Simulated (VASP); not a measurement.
Wanted: the native input for a VASP 6.6.1 run.

| Item | Value |
| --- | --- |
| Task | single point |
| Functional | PBE |
| Dispersion | D3(BJ) |
| Potentials or basis | VASP PAW PBE potentials, release 64 (Mo_sv, S) |
| Cutoff | 520 eV |
| k mesh | 10 × 10 × 2 |
| Occupations | gaussian, width 0.05 eV |
| Spin | no spin polarisation |
| Dipole correction | no |
| Further INCAR settings | ALGO = Normal; EDIFF = 1e-07; NBANDS = 49 |

The structure of MoS2 lies in POSCAR:

```
MoS2
1.0
   -1.5764743774     -2.7305337185      0.0000000000
    1.5764743774     -2.7305337185      0.0000000000
    0.0000000000      0.0000000000     20.9896049492
Mo S
3 6
Direct
    1.0000000000      1.0000000000      0.7142558437
    0.3333333333      0.3333333333      0.1428744387
    0.6666666667      0.6666666667      0.4285651412
    1.0000000000      1.0000000000      0.5030234419
    0.3333333333      0.3333333333      0.7887141444
    0.6666666667      0.6666666667      0.2173327394
    1.0000000000      1.0000000000      0.3540338627
    0.3333333333      0.3333333333      0.6397245652
    0.6666666667      0.6666666667      0.0683431602
```

This cell differs from its parent crystal: the distance across one plane changed.

These files were run (other wordings do the same):

INCAR

```
SYSTEM = MoS2
ALGO = Normal
EDIFF = 1E-7
ENCUT = 520
GGA = PE
ISIF = 2
ISMEAR = 0
IVDW = 12
LASPH = .True.
LCHARG = .False.
LREAL = .False.
LWAVE = .False.
NBANDS = 49
NELM = 60
PREC = Accurate
SIGMA = 0.05
```

KPOINTS

```
k-points
0
Gamma
  10 10 2
  0 0 0
```

Potentials or basis: VASP PAW PBE potentials, release 64 (Mo_sv, S).

The run is started by

```console
$ cat potpaw_PBE.64/Mo_sv/POTCAR potpaw_PBE.64/S/POTCAR > POTCAR
$ mpirun -np 1 vasp_std > vasp.out
```

Results of the run:

```yaml
Pressure: -0.1 GPa
Largest_force: 0.077 eV/Å
Band_gap_on_the_k_mesh: 1.02 eV (least direct gap 1.90 eV)
Dispersion_energy_per_atom: -0.405 eV
```

Caveat: the cell differs from its parent crystal (the distance across one plane changed).

Run time: 3.1 min on 1 thread of AMD EPYC 9R45 96-Core Processor (Zen 5), with other jobs on the host, peak memory 0.36 GiB.
